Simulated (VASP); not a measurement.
# TaPSe4 (F-43m) in VASP: notebook

Runs on TaPSe4. Level: PBE. Tasks: single point.

All numbers are computed with VASP 6.6.1; they aren't measurements. Logs are shortened: lines on timing, memory, paths and dates and some standing lists are left out, and cuts for length are marked.

### Step 1. The cell of the first run

The structure is cubic, space group F-43m (No. 216). Conventional cell: a = 8.312 Å, b = 8.312 Å, c = 8.312 Å, α = 90.00°, β = 90.00°, γ = 90.00°. Within 4.5 Å of Ta (site symmetry -43m) lie 12 Se at 3.45 Å and 4 P at 3.60 Å. P (site symmetry -43m) has 12 Se at 3.44 Å and 4 Ta at 3.60 Å within 4.5 Å. Within 3.8 Å of Se (site symmetry 3m) lie 6 Se at 2.92 to 2.96 Å and 3 P at 3.44 Å and 3 Ta at 3.45 Å.

The cell was generated, and may not be a known phase.

### Step 2. Single point, PBE, collinear spin

INCAR reads:

```
PREC = Accurate ; ENCUT = 500
EDIFF = 1E-6 ; ISMEAR = 0
SIGMA = 0.1 ; LREAL = False
LASPH = True ; NELM = 200
ALGO = Normal ; ISIF = 2
LWAVE = False ; LCHARG = False
ISPIN = 2 ; MAGMOM = 1 0 0 0 0 0
LORBIT = 11 ; LMAXMIX = 4
GGA = PE ; NBANDS = 33
GGA_COMPAT = False
```

KPOINTS reads:

```
Automatic mesh
0
Gamma
  4 4 4
```

POSCAR reads:

```
TaPSe4
1.0
    0.0000000000      4.1558141200      4.1558141200
    4.1558141200      0.0000000000      4.1558141200
    4.1558141200      4.1558141200      0.0000000000
Ta P Se
1 1 4
Direct
    0.2500000000      0.2500000000      0.2500000000
    0.5000000000      0.5000000000      0.5000000000
    0.8742122000      0.3773634100      0.8742122000
    0.8742122000      0.8742122000      0.3773634100
    0.8742122000      0.8742122000      0.8742122000
    0.3773634100      0.8742122000      0.8742122000
```

Potentials or basis: VASP PAW PBE potentials, release 64 (Ta_pv, P, Se).

Launch:

```bash
> cat potpaw_PBE.64/Ta_pv/POTCAR potpaw_PBE.64/P/POTCAR potpaw_PBE.64/Se/POTCAR > POTCAR
> mpirun -np 1 vasp_std > vasp.out
```

OUTCAR:

```text
PREC = Accurate
   ENCUT = 500
   EDIFF = 1E-6
   ISMEAR = 0
   LREAL = False
   LASPH = True
   NELM = 200
   ISIF = 2
   ISPIN = 2
   LORBIT = 11
   GGA = PE

 ion  position               nearest neighbor table
   1  0.250  0.250  0.250-
   2  0.500  0.500  0.500-
   3  0.874  0.377  0.874-
   4  0.874  0.874  0.377-
   5  0.874  0.874  0.874-
   6  0.377  0.874  0.874-

  LATTYP: Found a face centered cubic cell.
 ALAT       =     8.3116282400

  Lattice vectors:

 A1 = (   0.0000000000,   4.1558141200,   4.1558141200)
 A2 = (   4.1558141200,   0.0000000000,   4.1558141200)
 A3 = (   4.1558141200,   4.1558141200,   0.0000000000)

Analysis of symmetry for initial positions (statically):
=====================================================================
 Subroutine PRICEL returns:
 Original cell was already a primitive cell.

 Routine SETGRP: Setting up the symmetry group for a
 face centered cubic supercell.

 Subroutine GETGRP returns: Found 24 space group operations
 (whereof 24 operations were pure point group operations)
 out of a pool of 48 trial point group operations.

The static configuration has the point symmetry T_d .

Analysis of symmetry for dynamics (positions and initial velocities):
=====================================================================
 Subroutine PRICEL returns:
 Original cell was already a primitive cell.

 Routine SETGRP: Setting up the symmetry group for a
 face centered cubic supercell.

 Subroutine GETGRP returns: Found 24 space group operations
 (whereof 24 operations were pure point group operations)
 out of a pool of 48 trial point group operations.

The dynamic configuration has the point symmetry T_d .

Analysis of structural, dynamic, and magnetic symmetry:
=====================================================================
 Subroutine PRICEL returns:
 Original cell was already a primitive cell.

 Routine SETGRP: Setting up the symmetry group for a
 face centered cubic supercell.

 Subroutine GETGRP returns: Found 24 space group operations
 (whereof 24 operations were pure point group operations)
 out of a pool of 48 trial point group operations.

The overall configuration has the point symmetry T_d .

 Subroutine INISYM returns: Found 24 space group operations
 (whereof 24 operations are pure point group operations),
 and found     1 'primitive' translations

----------------------------------------------------------------------------------------

                                     Primitive cell

  volume of cell :     143.5484

  direct lattice vectors                    reciprocal lattice vectors
     0.000000000  4.155814120  4.155814120    -0.120313370  0.120313370  0.120313370
     4.155814120  0.000000000  4.155814120     0.120313370 -0.120313370  0.120313370
     4.155814120  4.155814120  0.000000000     0.120313370  0.120313370 -0.120313370

  length of vectors
     5.877208691  5.877208691  5.877208691     0.208388869  0.208388869  0.208388869

  position of ions in fractional coordinates (direct lattice)
     0.250000000  0.250000000  0.250000000
     0.500000000  0.500000000  0.500000000
     0.874212200  0.377363410  0.874212200
     0.874212200  0.874212200  0.377363410
     0.874212200  0.874212200  0.874212200
     0.377363410  0.874212200  0.874212200

  ion indices of the primitive-cell ions
   primitive index   ion index
                 1           1
                 2           2
                 3           3
                 4           4
                 5           5
                 6           6

----------------------------------------------------------------------------------------

 KPOINTS: Automatic mesh

Automatic generation of k-mesh.
 Grid dimensions read from file:
 generate k-points for:    4    4    4

 Generating k-lattice:

  Cartesian coordinates                     Fractional coordinates (reciprocal lattice)
    -0.030078342  0.030078342  0.030078342     0.250000000  0.000000000  0.000000000
     0.030078342 -0.030078342  0.030078342     0.000000000  0.250000000  0.000000000
     0.030078342  0.030078342 -0.030078342     0.000000000  0.000000000  0.250000000

  Length of vectors
     0.052097217  0.052097217  0.052097217

  Shift w.r.t. Gamma in fractional coordinates (k-lattice)
     0.000000000  0.000000000  0.000000000

 Subroutine IBZKPT returns following result:
 ===========================================

 Found      8 irreducible k-points:

 Following reciprocal coordinates:
            Coordinates               Weight
  0.000000  0.000000  0.000000      1.000000
  0.250000  0.000000  0.000000      8.000000
  0.500000  0.000000  0.000000      4.000000
  0.250000  0.250000  0.000000      6.000000
  0.500000  0.250000  0.000000     24.000000
 -0.250000  0.250000  0.000000     12.000000
  0.500000  0.500000  0.000000      3.000000
 -0.250000  0.500000  0.250000      6.000000
   k-points           NKPTS =      8   k-points in BZ     NKDIM =      8   number of bands    NBANDS=     33
   number of dos      NEDOS =    301   number of ions     NIONS =      6
   total plane-waves  NPLWV = 110592
   dimension x,y,z NGX =    48 NGY =   48 NGZ =   48
   dimension x,y,z NGXF=    96 NGYF=   96 NGZF=   96
   ions per type =               1   1   4
   NGX,Y,Z   is equivalent  to a cutoff of  13.58, 13.58, 13.58 a.u.
   NGXF,Y,Z  is equivalent  to a cutoff of  27.16, 27.16, 27.16 a.u.
 SYSTEM =  unknown system
   PREC   = accura    normal or accurate (medium, high low for compatibility)
   ISTART =      0    job   : 0-new  1-cont  2-samecut
   ICHARG =      2    charge: 1-file 2-atom 10-const
   ISPIN  =      2    spin polarized calculation?
   LNONCOLLINEAR =      F non collinear calculations
   LSORBIT =      F    spin-orbit coupling
   LASPH  =      T    aspherical Exc in radial PAW
   ENCUT  =  500.0 eV  36.75 Ry    6.06 a.u.  10.72 10.72 10.72*2*pi/ulx,y,z
   NELM   =    200;   NELMIN=  2; NELMDL= -5     # of ELM steps
   EDIFF  = 0.1E-05   stopping-criterion for ELM
   LREAL  =      F    real-space projection
   EDIFFG = 0.1E-04   stopping-criterion for IOM
   NSW    =      0    number of steps for IOM
   IBRION =     -1    ionic relax: 0-MD 1-quasi-New 2-CG
   NFREE  =      0    steps in history (QN), initial steepest desc. (CG)
   ISIF   =      2    stress and relaxation
   ISYM   =      2    0-nonsym 1-usesym 2-fastsym
   POTIM  = 0.5000    time-step for ionic-motion
   TEBEG  =    0.0;   TEEND  =   0.0 temperature during run
   PSTRESS=    0.0 pullay stress
   NELECT =      40.0000    total number of electrons
   NUPDOWN=      -1.0000    fix difference up-down
   EMIN   =  10.00;   EMAX   =-10.00  energy-range for DOS
   EFERMI =   0.00;   METHOD = LEGACY
   ISMEAR =     0;   SIGMA  =   0.10  broadening in eV -4-tet -1-fermi 0-gaus
   EFERMI_NEDOS =   21; number of points for ismear=-14 and -15
   IALGO  =     38    algorithm
   IMIX   =      4    mixing-type and parameters
     AMIX     =   0.40;   BMIX     =  1.00
     AMIX_MAG =   1.60;   BMIX_MAG =  1.00
  volume/ion in A,a.u.               =      23.92       161.45
  Fermi-wavevector in a.u.,A,eV,Ry     =   1.069290  2.020665 15.556636  1.143380
  Thomas-Fermi vector in A             =   2.204964
   LORBIT       =     11    0 simple, 1 ext, 2 COOP (PROOUT), +10 PAW based schemes
   GGA     = PE    functional components
   LHFCALC =     F    Hartree Fock is set to
   AEXX    =    0.0000 exact exchange contribution
   IVDW    =     0    specifies the selected vdW correction
   LEPSILON=     F    determine dielectric tensor
   LRPA    =     F    only Hartree local field effects (RPA)
 spin polarized calculation
 Gauss-broadening in eV      SIGMA  =   0.10
  energy-cutoff  :      500.00
  volume of cell :      143.55
 maximum number of plane-waves:      3695
 NGX is ok and might be reduce to    48

 number of electron      40.0000001 magnetization       0.0010316

 number of electron      40.0000001 magnetization      -0.0005511

 Free energy of the ion-electron system (eV)
  ---------------------------------------------------
  ext. energy  EPLUGINS =         0.00000000
  ---------------------------------------------------
  free energy    TOTEN  =       -23.47433614 eV

  energy without entropy =      -23.43663850  energy(sigma->0) =      -23.45548732

 E-fermi :   4.2102     XC(G=0): -10.0015

 val. band max:        4.1964929591   @ k =  -0.2500   0.5000   0.2500
 cond. band min:       4.2545200337   @ k =   0.2500   0.0000   0.0000
 fundamental gap:      0.0580270746
 Fermi energy:         4.2101726659

 spin component 1

 k-point     1 :       0.0000    0.0000    0.0000
  band No.  band energies     occupation
      1     -32.0013      1.00000
      2     -32.0013      1.00000
      3     -32.0013      1.00000
      4     -11.1394      1.00000
      5      -7.9425      1.00000
      6      -7.9425      1.00000
[... 24 lines left out ...]
     31       9.9899      0.00000
     32       9.9899      0.00000

 k-point     2 :       0.2500    0.0000    0.0000
  band No.  band energies     occupation
      1     -32.0014      1.00000
      2     -32.0013      1.00000
      3     -32.0013      1.00000
      4     -10.8997      1.00000
      5      -8.5493      1.00000
      6      -7.9771      1.00000
[... 24 lines left out ...]
     31       9.9019      0.00000
     32       9.9019      0.00000
[... 173 lines left out ...]
     31       9.2459      0.00000
     32       9.2459      0.00000

 k-point     8 :      -0.2500    0.5000    0.2500
  band No.  band energies     occupation
      1     -32.0014      1.00000
      2     -32.0014      1.00000
      3     -32.0014      1.00000
      4      -9.9511      1.00000
      5      -9.8343      1.00000
      6      -8.1235      1.00000
[... 24 lines left out ...]
     31      10.4857      0.00000
     32      10.8607      0.00000
 Fermi energy:         4.2101726659

 spin component 2

 k-point     1 :       0.0000    0.0000    0.0000
  band No.  band energies     occupation
      1     -31.9995      1.00000
      2     -31.9995      1.00000
      3     -31.9995      1.00000
      4     -11.1398      1.00000
      5      -7.9429      1.00000
      6      -7.9429      1.00000
[... 24 lines left out ...]
     31       9.9898      0.00000
     32       9.9898      0.00000

 k-point     2 :       0.2500    0.0000    0.0000
  band No.  band energies     occupation
      1     -31.9996      1.00000
      2     -31.9995      1.00000
      3     -31.9995      1.00000
      4     -10.9001      1.00000
      5      -8.5497      1.00000
      6      -7.9775      1.00000
[... 24 lines left out ...]
     31       9.9020      0.00000
     32       9.9020      0.00000
[... 173 lines left out ...]
     31       9.2462      0.00000
     32       9.2462      0.00000

 k-point     8 :      -0.2500    0.5000    0.2500
  band No.  band energies     occupation
      1     -31.9997      1.00000
      2     -31.9996      1.00000
      3     -31.9996      1.00000
      4      -9.9515      1.00000
      5      -9.8347      1.00000
      6      -8.1240      1.00000
[... 24 lines left out ...]
     31      10.4865      0.00000
     32      10.8614      0.00000
 [bands above 32 left out]

------------------------ aborting loop because EDIFF is reached ----------------------------------------

  FORCE on cell =-STRESS in cart. coord.  units (eV):
  Direction    XX          YY          ZZ          XY          YZ          ZX
  --------------------------------------------------------------------------------------
  -------------------------------------------------------------------------------------
  Total       -9.3253632     -9.3253632     -9.3253632     -0.0000000      0.0000000     -0.0000000
  in kB     -104.0825682   -104.0825682   -104.0825682     -0.0000000      0.0000000     -0.0000000
  external PRESSURE =    -104.0825682 kB  Pullay stress =       0.0000000 kB

 VOLUME and BASIS-vectors are now :
 -----------------------------------------------------------------------------
  energy-cutoff  :      500.00
  volume of cell :      143.55
      direct lattice vectors                 reciprocal lattice vectors
     0.000000000  4.155814120  4.155814120    -0.120313370  0.120313370  0.120313370
     4.155814120  0.000000000  4.155814120     0.120313370 -0.120313370  0.120313370
     4.155814120  4.155814120  0.000000000     0.120313370  0.120313370 -0.120313370

 POSITION                                       TOTAL-FORCE (eV/Angst)
 -----------------------------------------------------------------------------------
      2.07791      2.07791      2.07791        -0.000000     -0.000000     -0.000000
      4.15581      4.15581      4.15581        -0.000000     -0.000000     -0.000000
      5.20132      7.26613      5.20132        -0.159587      0.159587     -0.159587
      5.20132      5.20132      7.26613        -0.159587     -0.159587      0.159587
      7.26613      7.26613      7.26613         0.159587      0.159587      0.159587
      7.26613      5.20132      5.20132         0.159587     -0.159587     -0.159587
 -----------------------------------------------------------------------------------
    total drift:                               -0.000029     -0.000029     -0.000030

  FREE ENERGIE OF THE ION-ELECTRON SYSTEM (eV)
  ---------------------------------------------------
  free  energy   TOTEN  =       -23.4743361413 eV

  energy  without entropy=      -23.4366385005  energy(sigma->0) =      -23.45548732

 total charge

# of ion       s       p       d       tot
------------------------------------------
    1        0.261   5.978   2.034   8.272
    2        1.156   1.127   0.000   2.283
    3        1.544   2.030   0.049   3.623
    4        1.544   2.030   0.049   3.623
    5        1.544   2.030   0.049   3.623
    6        1.544   2.030   0.049   3.623
--------------------------------------------------
tot          7.592  15.226   2.229  25.047

 magnetization (x)

# of ion       s       p       d       tot
------------------------------------------
    1        0.000   0.000   0.003   0.003
    2       -0.000  -0.001   0.000  -0.001
    3       -0.000  -0.000  -0.000  -0.000
    4       -0.000  -0.000  -0.000  -0.000
    5       -0.000  -0.000  -0.000  -0.000
    6       -0.000  -0.000  -0.000  -0.000
--------------------------------------------------
tot          0.000  -0.002   0.003   0.000
```

Wall time 2.7 min (1 thread of Intel Xeon 8481C, shared host); peak memory 0.42 GiB.

Results:

```yaml
Free_energy: -23.4743 eV
Pressure: -10.4 GPa
Largest_force: 0.276 eV/Å
Band_gap_on_the_k_mesh: zero (filled and empty bands overlap)
Net_moment: 0.00 μB per cell
Valence_electrons_inside_the_program's_atomic_spheres: Ta 8.27; P 2.28; Se 3.62
```

Forces on the atoms (eV/Å):
```
Ta   0.000  0.000  0.000
P    0.000  0.000  0.000
Se  -0.160  0.160 -0.160
Se  -0.160 -0.160  0.160
Se   0.160  0.160  0.160
Se   0.160 -0.160 -0.160
```

Levels at points of the mesh, in eV from the Fermi level:
Spin up:
```tsv
k point	band 18	band 19	band 20	band 21	band 22	band 23
(0.00, 0.00, 0.00)	-0.51	0.82	0.82	0.82	1.04	1.04
(0.50, 0.00, 0.00)	-0.74	-0.03	-0.03	0.15	0.72	0.72
(0.50, 0.50, 0.00)	-1.80	-0.61	-0.60	-0.60	0.46	0.86
```
Spin down:
| k point | band 17 | band 18 | band 19 | band 20 | band 21 | band 22 | band 23 | band 24 |
| --- | --- | --- | --- | --- | --- | --- | --- | --- |
| (0.00, 0.00, 0.00) | -1.10 | -0.51 | 0.82 | 0.82 | 0.82 | 1.04 | 1.04 | 1.04 |
| (0.50, 0.00, 0.00) | -2.26 | -0.74 | -0.03 | -0.03 | 0.16 | 0.72 | 0.72 | 1.08 |
| (0.50, 0.50, 0.00) | -2.10 | -1.80 | -0.61 | -0.60 | -0.60 | 0.46 | 0.86 | 1.35 |

Caveat: the cell stands under tension; spin-orbit coupling is left out, which moves the levels of the heavy elements.

### Step 3. Single point, PBE

INCAR reads:

```
PREC = Accurate
ENCUT = 500
EDIFF = 1E-6
ISMEAR = 0
SIGMA = 0.1
LREAL = F
LASPH = T
NELM = 120
ALGO = Normal
ISIF = 2
LWAVE = F
LCHARG = F
GGA = PE
NBANDS = 29
GGA_COMPAT = F
```

KPOINTS is that of step 2.

POSCAR is that of step 2.

Potentials or basis: VASP PAW PBE potentials, release 64 (Ta_pv, P, Se).

Launch:

```bash
> cat potpaw_PBE.64/Ta_pv/POTCAR potpaw_PBE.64/P/POTCAR potpaw_PBE.64/Se/POTCAR > POTCAR
> mpirun -np 1 vasp_std > vasp.out
```

Run time: 54 s. Hardware: 1 thread of Intel Xeon (Emerald Rapids), shared host; peak memory 0.33 GiB.

The run converged. Its results:

- Free energy: -23.4743 eV
- Pressure: -10.4 GPa
- Largest force: 0.276 eV/Å
- Band gap on the k mesh: zero (bands 20 and 21 overlap by 1.41 eV)

Forces in eV/Å, atoms in the order of the input:
```
Ta   0.000  0.000  0.000
P    0.000  0.000  0.000
Se  -0.160  0.160 -0.160
Se  -0.160 -0.160  0.160
Se   0.160  0.160  0.160
Se   0.160 -0.160 -0.160
```

Levels at points of the mesh, in eV from the Fermi level:
```
           k point  band 16  band 17  band 18  band 19  band 20  band 21  band 22  band 23  band 24  band 25
(0.00, 0.00, 0.00)    -1.10    -1.10    -0.51     0.82     0.82     0.82     1.04     1.04     1.04     1.11
(0.50, 0.00, 0.00)    -2.32    -2.26    -0.74    -0.03    -0.03     0.16     0.72     0.72     1.08     1.08
(0.50, 0.50, 0.00)    -2.25    -2.10    -1.80    -0.61    -0.60    -0.60     0.46     0.86     1.35     1.36
```

Caveat: the cell stands under tension; spin-orbit coupling is left out, which moves the levels of the heavy elements.

The gap in the log of VASP goes by the Fermi energy; the results here count the filled bands.